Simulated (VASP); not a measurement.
# Mg3Zn (Fm-3m) in VASP: notebook

Mg3Zn is run at these levels: LDA; tasks: single point.

All numbers are computed with VASP 6.6.1; they aren't measurements. Logs are shortened: lines on timing, memory, paths and dates and some standing lists are left out, and cuts for length are marked.

### Step 1. The cell of the first run

It takes space group Fm-3m (No. 225, cubic). Conventional cell: a = 6.686 Å, b = 6.686 Å, c = 6.686 Å, α = 90.00°, β = 90.00°, γ = 90.00°. Within 3.8 Å of Zn (site symmetry m-3m) lie 14 Mg at 2.90 to 3.34 Å. Within 3.8 Å of Mg (site symmetry m-3m) lie 8 Mg at 2.90 Å and 6 Zn at 3.34 Å. Mg (site symmetry -43m) has 4 Zn at 2.90 Å and 10 Mg at 2.90 to 3.34 Å within 3.8 Å.

### Step 2. Single point, LDA

Contents of INCAR:

```
PREC = Accurate ; ENCUT = 600
EDIFF = 1E-6 ; ISMEAR = -1
SIGMA = 0.05 ; LREAL = F
LASPH = T ; NELM = 120
ALGO = Normal ; ISIF = 2
LWAVE = F ; LCHARG = F
NBANDS = 17 ; GGA_COMPAT = F
```

Contents of KPOINTS:

```
Automatic mesh
0
Gamma
  5 5 5
```

Contents of POSCAR:

```
Mg3Zn
1.0
    0.0000000000      3.3431619727      3.3431619727
    3.3431619727      0.0000000000      3.3431619727
    3.3431619727      3.3431619727      0.0000000000
Zn Mg
1 3
Direct
    0.0000000000      0.0000000000      0.0000000000
    0.5000000000      0.5000000000      0.5000000000
    0.2500000000      0.2500000000      0.2500000000
    0.7500000000      0.7500000000      0.7500000000
```

Potentials or basis: VASP PAW LDA potentials, release 64 (Zn, Mg).

The run is started by

```
cat potpaw_LDA.64/Zn/POTCAR potpaw_LDA.64/Mg/POTCAR > POTCAR
mpirun -np 1 vasp_std > vasp.out
```

OUTCAR:

```text
PREC = Accurate
   ENCUT = 600
   EDIFF = 1E-6
   ISMEAR = -1
   LREAL = F
   LASPH = T
   NELM = 120
   ISIF = 2

 ion  position               nearest neighbor table
   1  0.000  0.000  0.000-   3 2.90   4 2.90   4 2.90   4 2.90   4 2.90   3 2.90   3 2.90   3 2.90
                             2 3.34   2 3.34   2 3.34   2 3.34   2 3.34   2 3.34
   2  0.500  0.500  0.500-   3 2.90   4 2.90   3 2.90   3 2.90   3 2.90   4 2.90   4 2.90   4 2.90
                             1 3.34   1 3.34   1 3.34   1 3.34   1 3.34   1 3.34
   3  0.250  0.250  0.250-   1 2.90   2 2.90   1 2.90   1 2.90   1 2.90   2 2.90   2 2.90   2 2.90
                             4 3.34   4 3.34   4 3.34   4 3.34   4 3.34   4 3.34
   4  0.750  0.750  0.750-   1 2.90   2 2.90   2 2.90   2 2.90   2 2.90   1 2.90   1 2.90   1 2.90
                             3 3.34   3 3.34   3 3.34   3 3.34   3 3.34   3 3.34

  LATTYP: Found a face centered cubic cell.
 ALAT       =     6.6863239454

  Lattice vectors:

 A1 = (   0.0000000000,   3.3431619727,   3.3431619727)
 A2 = (   3.3431619727,   0.0000000000,   3.3431619727)
 A3 = (   3.3431619727,   3.3431619727,   0.0000000000)

Analysis of symmetry for initial positions (statically):
=====================================================================
 Subroutine PRICEL returns:
 Original cell was already a primitive cell.

 Routine SETGRP: Setting up the symmetry group for a
 face centered cubic supercell.

 Subroutine GETGRP returns: Found 48 space group operations
 (whereof 48 operations were pure point group operations)
 out of a pool of 48 trial point group operations.

The static configuration has the point symmetry O_h .

Analysis of symmetry for dynamics (positions and initial velocities):
=====================================================================
 Subroutine PRICEL returns:
 Original cell was already a primitive cell.

 Routine SETGRP: Setting up the symmetry group for a
 face centered cubic supercell.

 Subroutine GETGRP returns: Found 48 space group operations
 (whereof 48 operations were pure point group operations)
 out of a pool of 48 trial point group operations.

The dynamic configuration has the point symmetry O_h .

 Subroutine INISYM returns: Found 48 space group operations
 (whereof 48 operations are pure point group operations),
 and found     1 'primitive' translations

----------------------------------------------------------------------------------------

                                     Primitive cell

  volume of cell :      74.7313

  direct lattice vectors                    reciprocal lattice vectors
     0.000000000  3.343161973  3.343161973    -0.149559012  0.149559012  0.149559012
     3.343161973  0.000000000  3.343161973     0.149559012 -0.149559012  0.149559012
[... 81 lines left out ...]
   ISYM   =      2    0-nonsym 1-usesym 2-fastsym
   POTIM  = 0.5000    time-step for ionic-motion
   TEBEG  =    0.0;   TEEND  =   0.0 temperature during run
   PSTRESS=    0.0 pullay stress
   NELECT =      18.0000    total number of electrons
   NUPDOWN=      -1.0000    fix difference up-down
   EMIN   =  10.00;   EMAX   =-10.00  energy-range for DOS
   EFERMI =   0.00;   METHOD = LEGACY
   ISMEAR =    -1;   SIGMA  =   0.05  broadening in eV -4-tet -1-fermi 0-gaus
   EFERMI_NEDOS =   21; number of points for ismear=-14 and -15
   IALGO  =     38    algorithm
   IMIX   =      4    mixing-type and parameters
     AMIX     =   0.40;   BMIX     =  1.00
     AMIX_MAG =   1.60;   BMIX_MAG =  1.00
  volume/ion in A,a.u.               =      18.68       126.08
  Fermi-wavevector in a.u.,A,eV,Ry     =   1.018587  1.924851 14.116317  1.037520
  Thomas-Fermi vector in A             =   2.152053
   LORBIT       =      0    0 simple, 1 ext, 2 COOP (PROOUT), +10 PAW based schemes
   GGA     = CA    functional components
   LHFCALC =     F    Hartree Fock is set to
   AEXX    =    0.0000 exact exchange contribution
   IVDW    =     0    specifies the selected vdW correction
   LEPSILON=     F    determine dielectric tensor
   LRPA    =     F    only Hartree local field effects (RPA)
 non-spin polarized calculation
  energy-cutoff  :      600.00
  volume of cell :       74.73
 maximum number of plane-waves:      2520
 NGX is ok and might be reduce to    40

 number of electron      17.9999989 magnetization

 Free energy of the ion-electron system (eV)
  ---------------------------------------------------
  ext. energy  EPLUGINS =         0.00000000
  ---------------------------------------------------
  free energy    TOTEN  =        -7.42160846 eV

  energy without entropy =       -7.41361782  energy(sigma->0) =       -7.41761314

 E-fermi :   3.1987     XC(G=0):  -9.7293

 val. band max:        3.0611680392   @ k =   0.4000   0.2000   0.0000
 cond. band min:       3.3905568916   @ k =  -0.4000   0.2000   0.0000
 fundamental gap:      0.3293888525
 Fermi energy:         3.1987174750

 k-point     1 :       0.0000    0.0000    0.0000
  band No.  band energies     occupation
      1      -5.0482      2.00000
      2      -4.2733      2.00000
      3      -4.2733      2.00000
      4      -4.2733      2.00000
      5      -4.2111      2.00000
      6      -4.2111      2.00000
[... 177 lines left out ...]
      4      -4.2260      2.00000
      5      -4.2052      2.00000
      6      -2.4299      2.00000
[... 9 lines left out ...]
     16      10.2635      0.00000
     17      11.7251      0.00000

------------------------ aborting loop because EDIFF is reached ----------------------------------------

  FORCE on cell =-STRESS in cart. coord.  units (eV):
  Direction    XX          YY          ZZ          XY          YZ          ZX
  --------------------------------------------------------------------------------------
  -------------------------------------------------------------------------------------
  Total        0.0662585      0.0662585      0.0662585     -0.0000000      0.0000000      0.0000000
  in kB        1.4205286      1.4205286      1.4205286     -0.0000000      0.0000000      0.0000000
  external PRESSURE =       1.4205286 kB  Pullay stress =       0.0000000 kB

 VOLUME and BASIS-vectors are now :
 -----------------------------------------------------------------------------
  energy-cutoff  :      600.00
  volume of cell :       74.73
      direct lattice vectors                 reciprocal lattice vectors
     0.000000000  3.343161973  3.343161973    -0.149559012  0.149559012  0.149559012
     3.343161973  0.000000000  3.343161973     0.149559012 -0.149559012  0.149559012
     3.343161973  3.343161973  0.000000000     0.149559012  0.149559012 -0.149559012

 POSITION                                       TOTAL-FORCE (eV/Angst)
 -----------------------------------------------------------------------------------
      0.00000      0.00000      0.00000        -0.000000     -0.000000     -0.000000
      3.34316      3.34316      3.34316        -0.000000     -0.000000     -0.000000
      1.67158      1.67158      1.67158         0.000000      0.000000      0.000000
      5.01474      5.01474      5.01474        -0.000000     -0.000000     -0.000000
 -----------------------------------------------------------------------------------
    total drift:                               -0.000000      0.000000     -0.000000

  FREE ENERGIE OF THE ION-ELECTRON SYSTEM (eV)
  ---------------------------------------------------
  free  energy   TOTEN  =        -7.4216084597 eV

  energy  without entropy=       -7.4136178199  energy(sigma->0) =       -7.41761314
```

OSZICAR:

```text
N       E                     dE             d eps       ncg     rms          rms(c)
DAV:   1     0.623041344253E+02    0.62304E+02   -0.85535E+03   340   0.114E+03
DAV:   2    -0.499744643124E+01   -0.67302E+02   -0.63960E+02   350   0.211E+02
DAV:   3    -0.760568263860E+01   -0.26082E+01   -0.25894E+01   430   0.404E+01
DAV:   4    -0.762919215650E+01   -0.23510E-01   -0.23497E-01   389   0.348E+00
DAV:   5    -0.762942060356E+01   -0.22845E-03   -0.22844E-03   453   0.353E-01    0.265E+00
DAV:   6    -0.746138689439E+01    0.16803E+00   -0.89901E-01   394   0.181E+01    0.181E+00
DAV:   7    -0.743504477935E+01    0.26342E-01   -0.59236E-02   400   0.385E+00    0.844E-01
DAV:   8    -0.742182560936E+01    0.13219E-01   -0.62085E-03   376   0.486E-01    0.732E-02
DAV:   9    -0.742162452457E+01    0.20108E-03   -0.72997E-04   453   0.374E-01    0.353E-02
DAV:  10    -0.742161090398E+01    0.13621E-04   -0.70552E-05   374   0.799E-02    0.967E-03
DAV:  11    -0.742160850255E+01    0.24014E-05   -0.93447E-06   418   0.445E-02    0.539E-03
DAV:  12    -0.742160845973E+01    0.42827E-07   -0.33798E-07   181   0.375E-03
   1 F= -.74216085E+01 E0= -.74176131E+01  d E =-.799064E-02
```

Run time: 18 s. Hardware: 1 thread of Intel Xeon (Emerald Rapids), shared host; peak memory 0.19 GiB.

What came out:

```
Free energy            : -7.4216 eV
Pressure               : 0.1 GPa
Band gap on the k mesh : zero (bands 9 and 10 overlap by 2.27 eV)
```

### Step 3. Single point, LDA

This run uses another cell than the first one, of 19.06 Å³/atom.

Contents of INCAR:

```
PREC = Accurate
ENCUT = 600
EDIFF = 1E-6
ISMEAR = -1
SIGMA = 0.05
LREAL = F
LASPH = T
NELM = 120
ALGO = Normal
ISIF = 2
LWAVE = F
LCHARG = F
GGA = CA
NBANDS = 17
GGA_COMPAT = F
```

Contents of KPOINTS:

```
regular mesh
0
Gamma
  5 5 5
```

Contents of POSCAR:

```
Mg3Zn
1.0
    0.0000000000      3.3655249250      3.3655249250
    3.3655249250      0.0000000000      3.3655249250
    3.3655249250      3.3655249250      0.0000000000
Zn Mg
1 3
Direct
    0.0000000000      0.0000000000      0.0000000000
    0.5000000000      0.5000000000      0.5000000000
    0.2500000000      0.2500000000      0.2500000000
    0.7500000000      0.7500000000      0.7500000000
```

Potentials or basis: VASP PAW LDA potentials, release 64 (Zn, Mg).

The run is started by

```
cat potpaw_LDA.64/Zn/POTCAR potpaw_LDA.64/Mg/POTCAR > POTCAR
mpirun -np 1 vasp_std > vasp.out
```

It took 13 s on 1 thread of Intel Xeon 8481C, shared host; peak memory 0.2 GiB.

It converged, with:

| Property | Result |
| --- | --- |
| Free energy | -7.4185 eV |
| Pressure | -0.8 GPa |
| Band gap on the k mesh | zero (bands 9 and 10 overlap by 2.29 eV) |

Levels at points of the mesh, in eV from the Fermi level:
| k point | band 5 | band 6 | band 7 | band 8 | band 9 | band 10 | band 11 | band 12 | band 13 | band 14 |
| --- | --- | --- | --- | --- | --- | --- | --- | --- | --- | --- |
| (0.00, 0.00, 0.00) | -7.36 | -7.36 | 0.99 | 0.99 | 0.99 | 1.90 | 1.90 | 1.90 | 1.97 | 4.15 |

### Step 4. Single point, LDA

This run uses another cell than the first one, of 18.87 Å³/atom.

Contents of INCAR:

```
SYSTEM = Mg3Zn
PREC = Accurate
ENCUT = 600
EDIFF = 1E-6
ISMEAR = -1
SIGMA = 0.05
LREAL = .False.
LASPH = .True.
NELM = 120
ALGO = Normal
ISIF = 2
LWAVE = .False.
LCHARG = .False.
GGA = CA
NBANDS = 17
GGA_COMPAT = .False.
```

Contents of KPOINTS:

```
regular mesh
0
Gamma
  5 5 5
  0 0 0
```

Contents of POSCAR:

```
Mg3Zn
1.0
    0.0000000000      3.3543807211      3.3543807211
    3.3543807211      0.0000000000      3.3543807211
    3.3543807211      3.3543807211      0.0000000000
Zn Mg
1 3
Direct
    0.0000000000      0.0000000000      0.0000000000
    0.5000000000      0.5000000000      0.5000000000
    0.2500000000      0.2500000000      0.2500000000
    0.7500000000      0.7500000000      0.7500000000
```

The run is started by

```
cat potpaw_LDA.64/Zn/POTCAR potpaw_LDA.64/Mg/POTCAR > POTCAR
mpirun -np 1 vasp_std > vasp.out
```

Wall time 16 s (1 thread of Intel Xeon 8481C, shared host); peak memory 0.2 GiB.

It converged, with:

```
Free energy            : -7.4212 eV
Pressure               : -0.3 GPa
Band gap on the k mesh : zero (bands 9 and 10 overlap by 2.28 eV)
```

Levels at points of the mesh, in eV from the Fermi level:
```
           k point  band 5  band 6  band 7  band 8  band 9  band 10  band 11  band 12  band 13  band 14
(0.00, 0.00, 0.00)   -7.38   -7.38    0.97    0.97    0.97     1.90     1.90     1.90     2.01     4.21
```

### Step 5. Summary

| cell | gap on the mesh (eV) | pressure (GPa) |
| --- | --- | --- |
| a = 4.728 Å, angles 60.0°, 4 atoms | none | 0.1 |
| a = 4.760 Å, angles 60.0°, 4 atoms | none | -0.8 |
| a = 4.744 Å, angles 60.0°, 4 atoms | none | -0.3 |

Alike in all rows: task single point; level LDA; potentials or basis VASP PAW LDA potentials, release 64 (Zn, Mg); no spin polarisation; k mesh 5 × 5 × 5; cutoff (eV) 600; smearing fermi-dirac 0.05 eV.

Total energies depend on the potentials used, so only differences within one code and one set of settings carry meaning.

The gap in the log of VASP goes by the Fermi energy; the results here count the filled bands.